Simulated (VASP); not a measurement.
# CoO (R3m) in VASP: notebook

The runs below take CoO through single point, relaxation of cell and atoms, with PBE-based screened hybrid with 25 % exact exchange, LDA.

Everything below comes from runs of VASP 6.6.1. Logs are shortened: lines on timing, memory, paths and dates and some standing lists are left out, and cuts for length are marked.

### Step 1. The cell of the first run

It takes space group R3m (No. 160, trigonal). The conventional cell has a = 3.204 Å, b = 3.204 Å, c = 7.699 Å, α = 90.00°, β = 90.00°, γ = 120.00°. Co (site symmetry 3m) has 4 O at 1.91 to 1.96 Å within 2.5 Å. Within 2.5 Å of O (site symmetry 3m) lie 4 Co at 1.91 to 1.96 Å.

### Step 2. Single point, PBE-based screened hybrid with 25 % exact exchange, collinear spin, ferromagnetic start

Input file POSCAR:

```
CoO
1.0
    1.6022198417      0.9250420569      2.5664708903
   -1.6022198417      0.9250420569      2.5664708903
    0.0000000000     -1.8500841138      2.5664708903
Co O
1 1
Direct
    0.9989783200      0.9989783200      0.9989783200
    0.7510210300      0.7510210300      0.7510210300
```

Input file INCAR.step1:

```
ALGO     = Normal         # electronic algorithm
EDIFF    = 1E-5           # SCF threshold, eV
ENCUT    = 520            # plane-wave cutoff, eV
GGA      = PE             # functional
GGA_COMPAT= False        
ISIF     = 2              # what is computed and relaxed
ISMEAR   = -1             # smearing method
ISPIN    = 2              # spin polarisation
LASPH    = True           # aspherical terms in the spheres
LCHARG   = False          # write CHGCAR
LMAXMIX  = 4              # l up to which the mixer works
LORBIT   = 11             # projections on sites
LREAL    = False          # projectors in reciprocal space
LWAVE    = True           # write WAVECAR
MAGMOM   = 2 0            # initial moments
NBANDS   = 22             # bands
NELM     = 200            # most SCF steps
PREC     = Accurate       # precision mode
SIGMA    = 0.05           # smearing width, eV
```

Input file INCAR.step2:

```
AEXX     = 0.25           # exact-exchange fraction
ALGO     = Normal         # electronic algorithm
EDIFF    = 1E-6           # SCF threshold, eV
ENCUT    = 520            # plane-wave cutoff, eV
GGA      = PE             # functional
GGA_COMPAT= False        
HFSCREEN = 0.3            # screening, 1/A
ISIF     = 2              # what is computed and relaxed
ISMEAR   = -1             # smearing method
ISPIN    = 2              # spin polarisation
ISTART   = 1            
LASPH    = True           # aspherical terms in the spheres
LCHARG   = False          # write CHGCAR
LHFCALC  = True           # exact exchange
LMAXMIX  = 4              # l up to which the mixer works
LORBIT   = 11             # projections on sites
LREAL    = False          # projectors in reciprocal space
LWAVE    = False          # write WAVECAR
MAGMOM   = 2 0            # initial moments
NBANDS   = 22             # bands
NELM     = 200            # most SCF steps
PREC     = Accurate       # precision mode
PRECFOCK = Normal       
SIGMA    = 0.05           # smearing width, eV
```

Input file KPOINTS:

```
k-points
0
Gamma
  5 5 5
```

Potentials or basis: VASP PAW PBE potentials, release 64 (Co_sv, O).

Run with:

```sh
> cat potpaw_PBE.64/Co_sv/POTCAR potpaw_PBE.64/O/POTCAR > POTCAR
> cp INCAR.step1 INCAR
> mpirun -np 1 vasp_std > vasp.out
> cp INCAR.step2 INCAR
> mpirun -np 1 vasp_std > vasp.out
```

OUTCAR:

```text
AEXX = 0.25
   EDIFF = 1E-6
   ENCUT = 520
   GGA = PE
   HFSCREEN = 0.3
   ISIF = 2
   ISMEAR = -1
   ISPIN = 2
   ISTART = 1
   LASPH = True
   LHFCALC = True
   LORBIT = 11
   LREAL = False
   NELM = 200
   PREC = Accurate
   PRECFOCK = Normal

 ion  position               nearest neighbor table
   1  0.999  0.999  0.999-   2 1.91   2 1.96   2 1.96   2 1.96
   2  0.751  0.751  0.751-   1 1.91   1 1.96   1 1.96   1 1.96

  LATTYP: Found a trigonal (rhomboedric) cell.
 ALAT       =     3.1637926700
 COS(alpha) =     0.4870699110

  Lattice vectors:

 A1 = (   1.6022198417,   0.9250420569,   2.5664708903)
 A2 = (  -1.6022198417,   0.9250420569,   2.5664708903)
 A3 = (   0.0000000000,  -1.8500841138,   2.5664708903)

Analysis of symmetry for initial positions (statically):
=====================================================================
 Subroutine PRICEL returns:
 Original cell was already a primitive cell.

 Routine SETGRP: Setting up the symmetry group for a
 trigonal (rhombohedral) supercell.

 Subroutine GETGRP returns: Found  6 space group operations
 (whereof  6 operations were pure point group operations)
 out of a pool of 12 trial point group operations.

The static configuration has the point symmetry C_3v.

Analysis of symmetry for dynamics (positions and initial velocities):
=====================================================================
 Subroutine PRICEL returns:
 Original cell was already a primitive cell.

 Routine SETGRP: Setting up the symmetry group for a
 trigonal (rhombohedral) supercell.

 Subroutine GETGRP returns: Found  6 space group operations
 (whereof  6 operations were pure point group operations)
 out of a pool of 12 trial point group operations.

The dynamic configuration has the point symmetry C_3v.

Analysis of structural, dynamic, and magnetic symmetry:
=====================================================================
 Subroutine PRICEL returns:
 Original cell was already a primitive cell.

 Routine SETGRP: Setting up the symmetry group for a
 trigonal (rhombohedral) supercell.

 Subroutine GETGRP returns: Found  6 space group operations
 (whereof  6 operations were pure point group operations)
 out of a pool of 12 trial point group operations.

The overall configuration has the point symmetry C_3v.

 Subroutine INISYM returns: Found  6 space group operations
 (whereof  6 operations are pure point group operations),
 and found     1 'primitive' translations

----------------------------------------------------------------------------------------

                                     Primitive cell

  volume of cell :      22.8229

  direct lattice vectors                    reciprocal lattice vectors
     1.602219842  0.925042057  2.566470890     0.312067038  0.180171988  0.129880037
    -1.602219842  0.925042057  2.566470890    -0.312067038  0.180171988  0.129880037
     0.000000000 -1.850084114  2.566470890     0.000000000 -0.360343977  0.129880037

  length of vectors
     3.163792670  3.163792670  3.163792670     0.383036037  0.383036037  0.383036037

  position of ions in fractional coordinates (direct lattice)
     0.998978320  0.998978320  0.998978320
     0.751021030  0.751021030  0.751021030

  ion indices of the primitive-cell ions
   primitive index   ion index
                 1           1
                 2           2

----------------------------------------------------------------------------------------

 KPOINTS: k-points

Automatic generation of k-mesh.
 Grid dimensions read from file:
 generate k-points for:    5    5    5

 Generating k-lattice:

  Cartesian coordinates                     Fractional coordinates (reciprocal lattice)
     0.062413408  0.036034398  0.025976007     0.200000000  0.000000000  0.000000000
    -0.062413408  0.036034398  0.025976007     0.000000000  0.200000000  0.000000000
     0.000000000 -0.072068795  0.025976007     0.000000000  0.000000000  0.200000000

  Length of vectors
     0.076607207  0.076607207  0.076607207

  Shift w.r.t. Gamma in fractional coordinates (k-lattice)
     0.000000000  0.000000000  0.000000000

 Subroutine IBZKPT returns following result:
 ===========================================

 Found     19 irreducible k-points:

 Following reciprocal coordinates:
            Coordinates               Weight
  0.000000  0.000000  0.000000      1.000000
  0.200000  0.000000 -0.000000      6.000000
  0.400000 -0.000000 -0.000000      6.000000
  0.200000  0.200000 -0.000000      6.000000
  0.400000  0.200000 -0.000000     12.000000
 -0.400000  0.200000  0.000000     12.000000
[... 11 lines left out ...]
  0.400000  0.400000  0.400000      2.000000
 -0.400000  0.400000  0.400000      6.000000
   k-points           NKPTS =     19   k-points in BZ     NKDIM =    125   number of bands    NBANDS=     22
   number of dos      NEDOS =    301   number of ions     NIONS =      2
   total plane-waves  NPLWV =  13824
   dimension x,y,z NGX =    24 NGY =   24 NGZ =   24
   dimension x,y,z NGXF=    48 NGYF=   48 NGZF=   48
   ions per type =               1   1
   NGX,Y,Z   is equivalent  to a cutoff of  12.61, 12.61, 12.61 a.u.
   NGXF,Y,Z  is equivalent  to a cutoff of  25.22, 25.22, 25.22 a.u.
 SYSTEM =  unknown system
   PREC   = accura    normal or accurate (medium, high low for compatibility)
   ISTART =      1    job   : 0-new  1-cont  2-samecut
   ICHARG =      0    charge: 1-file 2-atom 10-const
   ISPIN  =      2    spin polarized calculation?
   LNONCOLLINEAR =      F non collinear calculations
   LSORBIT =      F    spin-orbit coupling
   LASPH  =      T    aspherical Exc in radial PAW
   ENCUT  =  520.0 eV  38.22 Ry    6.18 a.u.   5.88  5.88  5.88*2*pi/ulx,y,z
   NELM   =    200;   NELMIN=  2; NELMDL=  0     # of ELM steps
   EDIFF  = 0.1E-05   stopping-criterion for ELM
   LREAL  =      F    real-space projection
   EDIFFG = 0.1E-04   stopping-criterion for IOM
   NSW    =      0    number of steps for IOM
   IBRION =     -1    ionic relax: 0-MD 1-quasi-New 2-CG
   NFREE  =      0    steps in history (QN), initial steepest desc. (CG)
   ISIF   =      2    stress and relaxation
   ISYM   =      3    0-nonsym 1-usesym 2-fastsym
   POTIM  = 0.5000    time-step for ionic-motion
   TEBEG  =    0.0;   TEEND  =   0.0 temperature during run
   PSTRESS=    0.0 pullay stress
   NELECT =      23.0000    total number of electrons
   NUPDOWN=      -1.0000    fix difference up-down
   EMIN   =  10.00;   EMAX   =-10.00  energy-range for DOS
   EFERMI =   0.00;   METHOD = LEGACY
   ISMEAR =    -1;   SIGMA  =   0.05  broadening in eV -4-tet -1-fermi 0-gaus
   EFERMI_NEDOS =   21; number of points for ismear=-14 and -15
   IALGO  =     38    algorithm
   IMIX   =      1    mixing-type and parameters
     AMIX     =   0.40;   BMIX     =  1.00
     AMIX_MAG =   1.60;   BMIX_MAG =  1.00
  volume/ion in A,a.u.               =      11.41        77.01
  Fermi-wavevector in a.u.,A,eV,Ry     =   1.641322  3.101648 36.653238  2.693937
  Thomas-Fermi vector in A             =   2.731812
   LORBIT       =     11    0 simple, 1 ext, 2 COOP (PROOUT), +10 PAW based schemes
   GGA     = PE    functional components
   LHFCALC =     T    Hartree Fock is set to
   PRECFOCK=normal    Normal, Fast or Accurate (Low or Medium for compatibility)
   ENCUT4O =  -1.0   cutoff for four orbital integrals eV
   NKREDX  =     1    reduce k-point grid by
   NKREDY  =     1    reduce k-point grid by
   NKREDZ  =     1    reduce k-point grid by
   AEXX    =    0.2500 exact exchange contribution
   HFSCREEN=    0.3000 screening length (either q_TF or 0.3 A-1)
   HFSCREENC=   0.3000 screening length for correlation (either q_TF or 0.3 A-1)
   ENCUTFOCK=  -1.0 apply spherical cutoff to Coloumb kernel
   IVDW    =     0    specifies the selected vdW correction
   LEPSILON=     F    determine dielectric tensor
   LRPA    =     F    only Hartree local field effects (RPA)
 spin polarized calculation
  energy-cutoff  :      520.00
  volume of cell :       22.82
 maximum number of plane-waves:       624
  NGX = 18; NGY = 18; NGZ = 18

 number of electron      23.0000011 magnetization       3.0013066

 Free energy of the ion-electron system (eV)
  ---------------------------------------------------
  ext. energy  EPLUGINS =         0.00000000
  ---------------------------------------------------
  free energy    TOTEN  =       -18.75731526 eV

  energy without entropy =      -18.75731525  energy(sigma->0) =      -18.75731525

 E-fermi :   6.6395     XC(G=0):  -9.4422

 val. band max:        5.9236082351   @ k =   0.0000   0.0000   0.0000
 cond. band min:       7.3438241967   @ k =   0.0000   0.0000   0.0000
 fundamental gap:      1.4202159616
 Fermi energy:         6.6395021301

 spin component 1

 k-point     1 :       0.0000    0.0000    0.0000
  band No.  band energies     occupation
      1     -96.0929      1.00000
      2     -57.9725      1.00000
      3     -57.8996      1.00000
      4     -57.8996      1.00000
      5     -15.2412      1.00000
      6      -1.0919      1.00000
[... 448 lines left out ...]
      5     -14.4575      1.00000
      6      -0.8588      1.00000
[... 14 lines left out ...]
     21      33.5545      0.00000
     22      34.4636      0.00000
 Fermi energy:         6.6395021301

 spin component 2

 k-point     1 :       0.0000    0.0000    0.0000
  band No.  band energies     occupation
      1     -91.9915      1.00000
      2     -53.5136      1.00000
      3     -53.5123      1.00000
      4     -53.5123      1.00000
      5     -14.6864      1.00000
      6       1.5392      1.00000
[... 449 lines left out ...]
      6      -0.0699      1.00000
[... 14 lines left out ...]
     21      34.1005      0.00000
     22      35.0238      0.00000

------------------------ aborting loop because EDIFF is reached ----------------------------------------

  FORCE on cell =-STRESS in cart. coord.  units (eV):
  Direction    XX          YY          ZZ          XY          YZ          ZX
  --------------------------------------------------------------------------------------
  -------------------------------------------------------------------------------------
  Total        0.7531194      0.7531194      1.8193596      0.0000000      0.0000000     -0.0000000
  in kB       52.8692634     52.8692634    127.7197178      0.0000000      0.0000000     -0.0000000
  external PRESSURE =      77.8194149 kB  Pullay stress =       0.0000000 kB

 VOLUME and BASIS-vectors are now :
 -----------------------------------------------------------------------------
  energy-cutoff  :      520.00
  volume of cell :       22.82
      direct lattice vectors                 reciprocal lattice vectors
     1.602219842  0.925042057  2.566470890     0.312067038  0.180171988  0.129880037
    -1.602219842  0.925042057  2.566470890    -0.312067038  0.180171988  0.129880037
     0.000000000 -1.850084114  2.566470890     0.000000000 -0.360343977  0.129880037

 POSITION                                       TOTAL-FORCE (eV/Angst)
 -----------------------------------------------------------------------------------
      0.00000      0.00000      7.69155         0.000000     -0.000000      0.424077
      0.00000      0.00000      5.78242         0.000000      0.000000     -0.424077
 -----------------------------------------------------------------------------------
    total drift:                               -0.000002      0.000004      0.001300

  FREE ENERGIE OF THE ION-ELECTRON SYSTEM (eV)
  ---------------------------------------------------
  free  energy   TOTEN  =       -18.7573152573 eV

  energy  without entropy=      -18.7573152479  energy(sigma->0) =      -18.75731525

 total charge

# of ion       s       p       d       tot
------------------------------------------
    1        2.168   6.083   6.648  14.899
    2        1.548   3.539   0.000   5.087
--------------------------------------------------
tot          3.716   9.622   6.648  19.986

 magnetization (x)

# of ion       s       p       d       tot
------------------------------------------
    1        0.008   0.019   2.567   2.595
    2        0.018   0.186   0.000   0.204
--------------------------------------------------
tot          0.026   0.205   2.567   2.799
```

It took 51 min on 1 thread of AMD EPYC 7R13 (Zen 3), shared host; peak memory 0.24 GiB.

Results:

```
Free energy                                           : -18.7573 eV
Pressure                                              : 7.8 GPa
Largest force                                         : 0.424 eV/Å
Band gap on the k mesh                                : 1.42 eV
Net moment                                            : 3.00 μB per cell
Site moments                                          : Co +2.60; O +0.20 μB
Valence electrons inside the program's atomic spheres : Co 14.90; O 5.09
```

Forces in eV/Å, atoms in the order of the input:
```
Co   0.000  0.000  0.424
O    0.000  0.000 -0.424
```

Caveat: the k points lie up to 0.48 Å⁻¹ apart; the PAW data sets were made with another functional, which shifts forces and pressure a little; a cell with one magnetic atom can't hold antiferromagnetic order, which such compounds often take.

### Step 3. Relaxation of cell and atoms, LDA, collinear spin, ferromagnetic start

Input file INCAR:

```
SYSTEM = CoO
ALGO = Normal
EDIFF = 1E-7
EDIFFG = -0.01
ENCUT = 700
GGA_COMPAT = .False.
IBRION = 2
ISIF = 3
ISMEAR = -1
ISPIN = 2
LASPH = .True.
LCHARG = .False.
LMAXMIX = 4
LORBIT = 11
LREAL = .False.
LWAVE = .False.
MAGMOM = 2 0
NELM = 200
NELMIN = 4
NSW = 60
PREC = Accurate
SIGMA = 0.05
```

Input file KPOINTS:

```
k-points
0
Gamma
  10 10 10
  0 0 0
```

POSCAR is that of step 2.

Potentials or basis: VASP PAW LDA potentials, release 64 (Co_sv, O).

Run with:

```sh
> cat potpaw_LDA.64/Co_sv/POTCAR potpaw_LDA.64/O/POTCAR > POTCAR
> mpirun -np 1 vasp_std > vasp.out
```

Run time: 13 min. Hardware: 1 thread of Intel Xeon Platinum 8488C (Sapphire Rapids), shared host; peak memory 0.23 GiB.

Results (log left out):

| Quantity | Value |
| --- | --- |
| Free energy | -15.2496 eV |
| Relaxed volume | 9.60 Å³/atom |
| Relaxed cell | a = 3.002 Å, b = 3.002 Å, c = 3.002 Å, α = 60.18°, β = 60.18°, γ = 60.18° |
| Space group after relaxing (to 0.1 Å) | F-43m (No. 216) |
| Energy gained by relaxing | 111.9 meV/atom |
| Ionic steps | 7 |
| Pressure after relaxing | -0.1 GPa |
| Largest force after relaxing | 0.004 eV/Å |
| Net moment | 0.00 μB per cell |
| Valence electrons inside the program's atomic spheres | Co 15.13; O 5.00 |

Forces in eV/Å, atoms in the order of the input:
```
Co   0.000  0.000  0.004
O    0.000  0.000 -0.004
```

Stress tensor (GPa, compression positive):
```
-0.14  0.00  0.00
 0.00 -0.14  0.00
 0.00  0.00  0.05
```

Step by step:
```
step  energy change (eV)  largest force (eV/Å)  pressure (GPa)  volume (Å³)
   1              0.0000                0.1876          -18.10        22.82
   2             -0.2178                0.0261            5.05        18.82
   3             -0.2222                0.0825           -2.20        19.38
   4             -0.2235                0.0659            0.05        19.20
   5             -0.2234                0.0594            0.89        19.13
   6             -0.2234                0.0473           -0.91        19.28
   7             -0.2237                0.0037           -0.07        19.21
```

Final structure:
```
CELL_PARAMETERS angstrom
1.50508 0.86896 2.44760
-1.50508 0.86896 2.44760
0.00000 -1.73791 2.44760
ATOMIC_POSITIONS crystal
Co 0.00025 0.00025 0.00025
O 0.74975 0.74975 0.74975
```

Levels at points of the mesh, in eV from the Fermi level:
Spin up:
```
           k point  band 7  band 8  band 9  band 10  band 11  band 12  band 13  band 14  band 15  band 16
(0.00, 0.00, 0.00)   -7.29   -7.26   -1.69    -1.69     0.36     1.51     1.52     1.52    15.25    15.25
(0.50, 0.00, 0.00)   -6.92   -6.91   -1.49    -1.49    -1.47     0.42     0.44     6.29     7.67    14.83
(0.50, 0.50, 0.00)   -6.45   -6.43   -2.72    -1.19    -0.98    -0.68    -0.68     6.08    10.82    12.51
(0.50, 0.50, 0.50)   -6.93   -6.93   -1.49    -1.47    -1.47     0.44     0.44     6.27     7.73    14.76
```
Spin down:
```
           k point  band 9  band 10  band 11  band 12  band 13  band 14
(0.00, 0.00, 0.00)   -1.69    -1.69     0.36     1.52     1.52     1.52
(0.50, 0.00, 0.00)   -1.49    -1.48    -1.47     0.42     0.45     6.29
(0.50, 0.50, 0.00)   -2.72    -1.18    -0.98    -0.68    -0.67     6.08
(0.50, 0.50, 0.50)   -1.49    -1.47    -1.47     0.44     0.44     6.27
```

Caveat: the volume moved by over 15 % at a fixed basis, so the end points are rough; the moments typed at the start vanished in this run; semilocal functionals often make such compounds metallic where correlation or magnetic order opens a gap, which also shifts bond lengths. With open d or f shells a metallic result of LDA can be an artefact of self-interaction; +U or a hybrid may open a gap.
